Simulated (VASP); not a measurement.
# SnO (Pmn2_1) in VASP: notebook

The runs below take SnO through single point, with PBEsol.

Program: VASP 6.6.1. These are calculated values, not measurements. Logs are shortened: lines on timing, memory, paths and dates and some standing lists are left out, and cuts for length are marked.

**1. The cell of the first run**

It takes space group Pmn2_1 (No. 31, orthorhombic). The conventional cell has a = 3.614 Å, b = 6.112 Å, c = 3.638 Å, α = 90.00°, β = 90.00°, γ = 90.00°. Sn (site symmetry m) has 3 O at 2.20 to 2.24 Å within 2.9 Å. O (site symmetry m) has 3 Sn at 2.20 to 2.24 Å and 4 O at 2.89 Å within 2.9 Å.

**2. Single point, PBEsol**

Contents of INCAR:

```
SYSTEM = SnO
  ALGO = Normal
  EDIFF = 1E-7
  ENCUT = 520
  GGA = PS
  ISIF = 2
  ISMEAR = 0
  LASPH = .True.
  LCHARG = .True.
  LELF = .True.
  LREAL = .False.
  LVHAR = .True.
  LWAVE = .False.
  NBANDS = 28
  NELM = 80
  PREC = Accurate
  SIGMA = 0.05
```

Contents of KPOINTS:

```
k-points
0
Gamma
  10 6 8
  0 0 0
```

Contents of POSCAR:

```
SnO
1.0
    3.6140695786      0.0000000000      0.0000000000
    0.0000000000      6.1122432462      0.0000000000
    0.0000000000      0.0000000000      3.6383834513
Sn O
2 2
Direct
    0.0000000000      0.2319090000      0.5131440000
    0.5000000000      0.7680910000      0.0131440000
    0.0000000000      0.8912500000      0.7368570000
    0.5000000000      0.1087500000      0.2368570000
```

Potentials or basis: VASP PAW PBE potentials, release 64 (Sn_d, O).

Launch:

```
> cat potpaw_PBE.64/Sn_d/POTCAR potpaw_PBE.64/O/POTCAR > POTCAR
> mpirun -np 1 vasp_std > vasp.out
```

OUTCAR:

```text
SYSTEM = SnO
   EDIFF = 1E-7
   ENCUT = 520
   GGA = PS
   ISIF = 2
   ISMEAR = 0
   LASPH = .True.
   LREAL = .False.
   NELM = 80
   PREC = Accurate

 ion  position               nearest neighbor table
   1  0.000  0.232  0.513-   4 2.20   4 2.20   3 2.24
   2  0.500  0.768  0.013-   3 2.20   3 2.20   4 2.24
   3  0.000  0.891  0.737-   2 2.20   2 2.20   1 2.24
   4  0.500  0.109  0.237-   1 2.20   1 2.20   2 2.24

  LATTYP: Found a simple orthorhombic cell.
 ALAT       =     3.6140695786
 B/A-ratio  =     1.0067275608
 C/A-ratio  =     1.6912356315

  Lattice vectors:

 A1 = (  -3.6140695786,   0.0000000000,   0.0000000000)
 A2 = (   0.0000000000,   0.0000000000,   3.6383834513)
 A3 = (   0.0000000000,   6.1122432462,   0.0000000000)

Analysis of symmetry for initial positions (statically):
=====================================================================
 Subroutine PRICEL returns:
 Original cell was already a primitive cell.

 Routine SETGRP: Setting up the symmetry group for a
 simple orthorhombic supercell.

 Subroutine GETGRP returns: Found  4 space group operations
 (whereof  2 operations were pure point group operations)
 out of a pool of  8 trial point group operations.

The static configuration has the point symmetry C_1h.
 The point group associated with its full space group is C_2v.

Analysis of symmetry for dynamics (positions and initial velocities):
=====================================================================
 Subroutine PRICEL returns:
 Original cell was already a primitive cell.

 Routine SETGRP: Setting up the symmetry group for a
 simple orthorhombic supercell.

 Subroutine GETGRP returns: Found  4 space group operations
 (whereof  2 operations were pure point group operations)
 out of a pool of  8 trial point group operations.

The dynamic configuration has the point symmetry C_1h.
 The point group associated with its full space group is C_2v.

 Subroutine INISYM returns: Found  4 space group operations
 (whereof  2 operations are pure point group operations),
 and found     1 'primitive' translations

----------------------------------------------------------------------------------------

                                     Primitive cell

  volume of cell :      80.3722

  direct lattice vectors                    reciprocal lattice vectors
     3.614069579  0.000000000  0.000000000     0.276696388  0.000000000  0.000000000
     0.000000000  6.112243246  0.000000000     0.000000000  0.163606054  0.000000000
     0.000000000  0.000000000  3.638383451     0.000000000  0.000000000  0.274847336

  length of vectors
     3.614069579  6.112243246  3.638383451     0.276696388  0.163606054  0.274847336

  position of ions in fractional coordinates (direct lattice)
     0.000000000  0.231909000  0.513144000
     0.500000000  0.768091000  0.013144000
     0.000000000  0.891250000  0.736857000
     0.500000000  0.108750000  0.236857000

  ion indices of the primitive-cell ions
   primitive index   ion index
                 1           1
                 2           2
                 3           3
                 4           4

----------------------------------------------------------------------------------------

 KPOINTS: k-points

Automatic generation of k-mesh.
 Grid dimensions read from file:
 generate k-points for:   10    6    8

 Generating k-lattice:

  Cartesian coordinates                     Fractional coordinates (reciprocal lattice)
     0.027669639  0.000000000  0.000000000     0.100000000  0.000000000  0.000000000
     0.000000000  0.027267676  0.000000000     0.000000000  0.166666667  0.000000000
     0.000000000  0.000000000  0.034355917     0.000000000  0.000000000  0.125000000

  Length of vectors
     0.027669639  0.027267676  0.034355917

  Shift w.r.t. Gamma in fractional coordinates (k-lattice)
     0.000000000  0.000000000  0.000000000

 Subroutine IBZKPT returns following result:
 ===========================================

 Found    120 irreducible k-points:

 Following reciprocal coordinates:
            Coordinates               Weight
  0.000000  0.000000  0.000000      1.000000
  0.100000  0.000000  0.000000      2.000000
  0.200000  0.000000  0.000000      2.000000
  0.300000  0.000000  0.000000      2.000000
  0.400000  0.000000  0.000000      2.000000
  0.500000  0.000000  0.000000      1.000000
[... 16 lines left out ...]
  0.400000  0.500000  0.000000      2.000000
  0.500000  0.500000  0.000000      1.000000
 [... further k-points ...]
   k-points           NKPTS =    120   k-points in BZ     NKDIM =    120   number of bands    NBANDS=     28
   number of dos      NEDOS =    301   number of ions     NIONS =      4
   total plane-waves  NPLWV =  37632
   dimension x,y,z NGX =    28 NGY =   48 NGZ =   28
   dimension x,y,z NGXF=    56 NGYF=   96 NGZF=   56
   ions per type =               2   2
   NGX,Y,Z   is equivalent  to a cutoff of  12.88, 13.06, 12.79 a.u.
   NGXF,Y,Z  is equivalent  to a cutoff of  25.76, 26.11, 25.59 a.u.
 SYSTEM =  SnO
   PREC   = accura    normal or accurate (medium, high low for compatibility)
   ISTART =      0    job   : 0-new  1-cont  2-samecut
   ICHARG =      2    charge: 1-file 2-atom 10-const
   ISPIN  =      1    spin polarized calculation?
   LNONCOLLINEAR =      F non collinear calculations
   LSORBIT =      F    spin-orbit coupling
   LASPH  =      T    aspherical Exc in radial PAW
   ENCUT  =  520.0 eV  38.22 Ry    6.18 a.u.   6.72 11.36  6.76*2*pi/ulx,y,z
   NELM   =     80;   NELMIN=  2; NELMDL= -5     # of ELM steps
   EDIFF  = 0.1E-06   stopping-criterion for ELM
   LREAL  =      F    real-space projection
   EDIFFG = 0.1E-05   stopping-criterion for IOM
   NSW    =      0    number of steps for IOM
   IBRION =     -1    ionic relax: 0-MD 1-quasi-New 2-CG
   NFREE  =      0    steps in history (QN), initial steepest desc. (CG)
   ISIF   =      2    stress and relaxation
   ISYM   =      2    0-nonsym 1-usesym 2-fastsym
   POTIM  = 0.5000    time-step for ionic-motion
   TEBEG  =    0.0;   TEEND  =   0.0 temperature during run
   PSTRESS=    0.0 pullay stress
   NELECT =      40.0000    total number of electrons
   NUPDOWN=      -1.0000    fix difference up-down
   EMIN   =  10.00;   EMAX   =-10.00  energy-range for DOS
   EFERMI =   0.00;   METHOD = LEGACY
   ISMEAR =     0;   SIGMA  =   0.05  broadening in eV -4-tet -1-fermi 0-gaus
   EFERMI_NEDOS =   21; number of points for ismear=-14 and -15
   IALGO  =     38    algorithm
   IMIX   =      4    mixing-type and parameters
     AMIX     =   0.40;   BMIX     =  1.00
     AMIX_MAG =   1.60;   BMIX_MAG =  1.00
  volume/ion in A,a.u.               =      20.09       135.59
  Fermi-wavevector in a.u.,A,eV,Ry     =   1.297357  2.451650 22.900458  1.683136
  Thomas-Fermi vector in A             =   2.428755
   LORBIT       =      0    0 simple, 1 ext, 2 COOP (PROOUT), +10 PAW based schemes
   GGA     = PS    functional components
   LHFCALC =     F    Hartree Fock is set to
   AEXX    =    0.0000 exact exchange contribution
   IVDW    =     0    specifies the selected vdW correction
   LEPSILON=     F    determine dielectric tensor
   LRPA    =     F    only Hartree local field effects (RPA)
 non-spin polarized calculation
 Gauss-broadening in eV      SIGMA  =   0.05
  energy-cutoff  :      520.00
  volume of cell :       80.37
 maximum number of plane-waves:      2196
 NGX is ok and might be reduce to    28

 number of electron      39.9999996 magnetization

 Free energy of the ion-electron system (eV)
  ---------------------------------------------------
  ext. energy  EPLUGINS =         0.00000000
  ---------------------------------------------------
  free energy    TOTEN  =       -23.55888574 eV

  energy without entropy =      -23.55888574  energy(sigma->0) =      -23.55888574

 E-fermi :   4.9347     XC(G=0):  -9.8257

 val. band max:        4.7068640683   @ k =   0.0000   0.0000   0.0000
 cond. band min:       5.8635405570   @ k =   0.0000   0.5000   0.3750
 fundamental gap:      1.1566764887
 Fermi energy:         4.9347193742

 k-point     1 :       0.0000    0.0000    0.0000
  band No.  band energies     occupation
      1     -16.2778      2.00000
      2     -16.1242      2.00000
      3     -16.0766      2.00000
      4     -16.0146      2.00000
      5     -15.9990      2.00000
      6     -15.9845      2.00000
[... 20 lines left out ...]
     27      13.7564      0.00000
     28      14.1906      0.00000

 k-point     2 :       0.1000    0.0000    0.0000
  band No.  band energies     occupation
      1     -16.2739      2.00000
      2     -16.1218      2.00000
      3     -16.0758      2.00000
      4     -16.0240      2.00000
      5     -16.0007      2.00000
      6     -15.9836      2.00000
[... 20 lines left out ...]
     27      13.8172      0.00000
     28      14.9873      0.00000

 k-point     3 :       0.2000    0.0000    0.0000
  band No.  band energies     occupation
      1     -16.2661      2.00000
      2     -16.1263      2.00000
      3     -16.0724      2.00000
      4     -16.0433      2.00000
      5     -16.0034      2.00000
      6     -15.9822      2.00000
[... 20 lines left out ...]
     27      13.9492      0.00000
     28      15.3276      0.00000

 k-point     4 :       0.3000    0.0000    0.0000
  band No.  band energies     occupation
      1     -16.2601      2.00000
      2     -16.1588      2.00000
      3     -16.0654      2.00000
      4     -16.0502      2.00000
      5     -16.0033      2.00000
      6     -15.9829      2.00000
[... 578 lines left out ...]
     27      13.8305      0.00000
     28      14.0533      0.00000

 k-point    23 :       0.4000    0.5000    0.0000
  band No.  band energies     occupation
      1     -16.2565      2.00000
      2     -16.2054      2.00000
      3     -16.0560      2.00000
      4     -16.0505      2.00000
      5     -15.9959      2.00000
      6     -15.9873      2.00000
[... 20 lines left out ...]
     27      13.3131      0.00000
     28      14.1689      0.00000

 k-point    24 :       0.5000    0.5000    0.0000
  band No.  band energies     occupation
      1     -16.2395      2.00000
      2     -16.2395      2.00000
      3     -16.0511      2.00000
      4     -16.0511      2.00000
      5     -15.9916      2.00000
      6     -15.9916      2.00000
[... 20 lines left out ...]
     27      13.6485      0.00000
     28      13.6485      0.00000

 [... further k-points ...]
[... 5 lines left out ...]
  --------------------------------------------------------------------------------------
  -------------------------------------------------------------------------------------
  Total       -4.7188722     -4.3258334     -1.3199657      0.0000000      0.0000000      0.0000000
  in kB      -94.0682769    -86.2332513    -26.3128344      0.0000000      0.0000000      0.0000000
  external PRESSURE =     -68.8714542 kB  Pullay stress =       0.0000000 kB

 VOLUME and BASIS-vectors are now :
 -----------------------------------------------------------------------------
  energy-cutoff  :      520.00
  volume of cell :       80.37
      direct lattice vectors                 reciprocal lattice vectors
     3.614069579  0.000000000  0.000000000     0.276696388  0.000000000  0.000000000
     0.000000000  6.112243246  0.000000000     0.000000000  0.163606054  0.000000000
     0.000000000  0.000000000  3.638383451     0.000000000  0.000000000  0.274847336

 POSITION                                       TOTAL-FORCE (eV/Angst)
 -----------------------------------------------------------------------------------
      0.00000      1.41748      1.86701         0.000000     -1.241807      0.038111
      1.80703      4.69476      0.04782         0.000000      1.241807      0.038111
      0.00000      5.44754      2.68097         0.000000      0.169032     -0.038111
      1.80703      0.66471      0.86178         0.000000     -0.169032     -0.038111
 -----------------------------------------------------------------------------------
    total drift:                                0.000000      0.000000     -0.001800

  FREE ENERGIE OF THE ION-ELECTRON SYSTEM (eV)
  ---------------------------------------------------
  free  energy   TOTEN  =       -23.5588857404 eV

  energy  without entropy=      -23.5588857404  energy(sigma->0) =      -23.55888574
```

It took 3.5 min on 1 thread of AMD EPYC 7R43 (Zen 3), shared host; peak memory 0.3 GiB.

Results:

| Item | Value |
| --- | --- |
| Free energy | -23.5589 eV |
| Pressure | -6.9 GPa |
| Largest force | 1.242 eV/Å |
| Band gap on the k mesh | 1.16 eV (least direct gap 2.11 eV) |

Forces on the atoms (eV/Å):
```
Sn   0.000 -1.242  0.038
Sn   0.000  1.242  0.038
O    0.000  0.169 -0.038
O    0.000 -0.169 -0.038
```

Levels at points of the mesh, in eV from the valence-band top:
```
           k point  band 17  band 18  band 19  band 20  band 21  band 22  band 23  band 24
(0.00, 0.00, 0.00)    -2.96    -2.62    -1.57     0.00     2.63     3.77     5.90     6.30
(0.50, 0.00, 0.00)    -2.16    -2.16    -1.38    -1.38     2.89     2.89     5.35     5.35
(0.00, 0.50, 0.00)    -3.28    -2.66    -1.45    -1.42     3.40     4.39     4.94     5.50
(0.50, 0.50, 0.00)    -2.13    -2.13    -1.41    -1.41     2.12     2.12     6.46     6.46
(0.00, 0.00, 0.50)    -3.23    -3.23    -1.22    -1.22     1.53     1.53     5.23     5.23
(0.50, 0.00, 0.50)    -3.17    -3.17    -1.12    -1.12     1.87     1.87     4.31     4.31
(0.00, 0.50, 0.50)    -2.91    -2.91    -1.26    -1.26     1.45     1.45     5.03     5.03
(0.50, 0.50, 0.50)    -3.34    -3.34    -0.61    -0.61     2.14     2.14     3.87     3.87
```

Caveat: the stress differs along the axes, from -9 to -3 GPa; the PAW data sets were made with another functional, which shifts forces and pressure a little; spin-orbit coupling is left out, which moves the levels of the heavy elements. A k mesh can miss the band edges.

**3. Single point, PBEsol**

Contents of INCAR:

```
SYSTEM = SnO
  PREC = Accurate
  ENCUT = 520
  EDIFF = 1E-6
  ISMEAR = 0
  SIGMA = 0.05
  LREAL = .FALSE.
  LASPH = .TRUE.
  NELM = 60
  ALGO = Normal
  ISIF = 2
  LWAVE = .FALSE.
  LCHARG = .FALSE.
  GGA = PS
  NBANDS = 28
```

Contents of KPOINTS:

```
Automatic mesh
0
G
  10 6 8
  0 0 0
```

Contents of POSCAR:

```
SnO
1.0
    3.0740579786      0.0000000000      0.0000000000
    0.0000000000      5.1989563869      0.0000000000
    0.0000000000      0.0000000000      5.0289506970
Sn O
2 2
Direct
    0.0000000000      0.2319090000      0.5131440000
    0.5000000000      0.7680910000      0.0131440000
    0.0000000000      0.8912500000      0.7368570000
    0.5000000000      0.1087500000      0.2368570000
```

Potentials or basis: VASP PAW PBE potentials, release 64 (Sn_d, O).

Launch:

```
> cat potpaw_PBE.64/Sn_d/POTCAR potpaw_PBE.64/O/POTCAR > POTCAR
> mpirun -np 1 vasp_std > vasp.out
```

OUTCAR:

```text
SYSTEM = SnO
   PREC = Accurate
   ENCUT = 520
   EDIFF = 1E-6
   ISMEAR = 0
   LREAL = .FALSE.
   LASPH = .TRUE.
   NELM = 60
   ISIF = 2
   GGA = PS

 ion  position               nearest neighbor table
   1  0.000  0.232  0.513-   3 2.10   4 2.17   4 2.17
   2  0.500  0.768  0.013-   4 2.10   3 2.17   3 2.17
   3  0.000  0.891  0.737-   1 2.10   2 2.17   2 2.17
   4  0.500  0.109  0.237-   2 2.10   1 2.17   1 2.17

  LATTYP: Found a simple orthorhombic cell.
 ALAT       =     3.0740579786
 B/A-ratio  =     1.6359322863
 C/A-ratio  =     1.6912356316

[... 937 lines left out ...]

 [... further k-points ...]
[... 5 lines left out ...]
  --------------------------------------------------------------------------------------
  -------------------------------------------------------------------------------------
  Total        1.6510661      0.0135659     -2.7082605      0.0000000      0.0000000      0.0000000
  in kB       32.9131497      0.2704293    -53.9877736      0.0000000      0.0000000      0.0000000
  external PRESSURE =      -6.9347315 kB  Pullay stress =       0.0000000 kB

 VOLUME and BASIS-vectors are now :
 -----------------------------------------------------------------------------
  energy-cutoff  :      520.00
  volume of cell :       80.37
      direct lattice vectors                 reciprocal lattice vectors
     3.074057979  0.000000000  0.000000000     0.325302908  0.000000000  0.000000000
     0.000000000  5.198956387  0.000000000     0.000000000  0.192346295  0.000000000
     0.000000000  0.000000000  5.028950697     0.000000000  0.000000000  0.198848639

 POSITION                                       TOTAL-FORCE (eV/Angst)
 -----------------------------------------------------------------------------------
      0.00000      1.20568      2.58058         0.000000     -0.055649     -0.595813
      1.53703      3.99327      0.06610         0.000000      0.055649     -0.595813
      0.00000      4.63357      3.70562         0.000000      0.008912      0.595813
      1.53703      0.56539      1.19114         0.000000     -0.008912      0.595813
 -----------------------------------------------------------------------------------
    total drift:                                0.000000     -0.000000      0.000155

  FREE ENERGIE OF THE ION-ELECTRON SYSTEM (eV)
  ---------------------------------------------------
  free  energy   TOTEN  =       -23.5350145010 eV

  energy  without entropy=      -23.5350145010  energy(sigma->0) =      -23.53501450
```

OSZICAR:

```text
N       E                     dE             d eps       ncg     rms          rms(c)
DAV:   1     0.435579050169E+03    0.43558E+03   -0.20307E+04  6928   0.209E+03
DAV:   2     0.413627976736E+02   -0.39422E+03   -0.37791E+03  7072   0.536E+02
DAV:   3    -0.237485655995E+02   -0.65111E+02   -0.64025E+02  7772   0.187E+02
DAV:   4    -0.269262401226E+02   -0.31777E+01   -0.31614E+01  7968   0.448E+01
DAV:   5    -0.270027032903E+02   -0.76463E-01   -0.76450E-01  7576   0.744E+00    0.111E+01
DAV:   6    -0.236380367842E+02    0.33647E+01   -0.15084E+01 10800   0.462E+01    0.526E+00
DAV:   7    -0.235765569325E+02    0.61480E-01   -0.19344E+00  7548   0.857E+00    0.254E+00
DAV:   8    -0.235465358788E+02    0.30021E-01   -0.35276E-01  7920   0.380E+00    0.770E-01
DAV:   9    -0.235340136441E+02    0.12522E-01   -0.47614E-02 10928   0.235E+00    0.206E-01
DAV:  10    -0.235353426574E+02   -0.13290E-02   -0.77444E-03  8752   0.847E-01    0.130E-01
DAV:  11    -0.235349914212E+02    0.35124E-03   -0.15960E-03 10568   0.404E-01    0.241E-02
DAV:  12    -0.235350229322E+02   -0.31511E-04   -0.26685E-04  7120   0.930E-02    0.320E-02
DAV:  13    -0.235350145273E+02    0.84049E-05   -0.39324E-05  9056   0.549E-02    0.335E-03
DAV:  14    -0.235350145010E+02    0.26326E-07   -0.32969E-06  7460   0.133E-02
   1 F= -.23535015E+02 E0= -.23535015E+02  d E =-.305436E-19
```

Run time: 3.3 min. Hardware: 1 thread of AMD EPYC 7R43 (Zen 3), shared host; peak memory 0.31 GiB.

Results:

* Free energy: -23.5350 eV
* Pressure: -0.7 GPa
* Largest force: 0.598 eV/Å
* Band gap on the k mesh: 1.05 eV (least direct gap 1.19 eV)

Forces in eV/Å, atoms in the order of the input:
```
Sn   0.000 -0.056 -0.596
Sn   0.000  0.056 -0.596
O    0.000  0.009  0.596
O    0.000 -0.009  0.596
```

Caveat: the stress differs along the axes, from -5 to 3 GPa; the PAW data sets were made with another functional, which shifts forces and pressure a little; spin-orbit coupling is left out, which moves the levels of the heavy elements. A k mesh can miss the band edges.
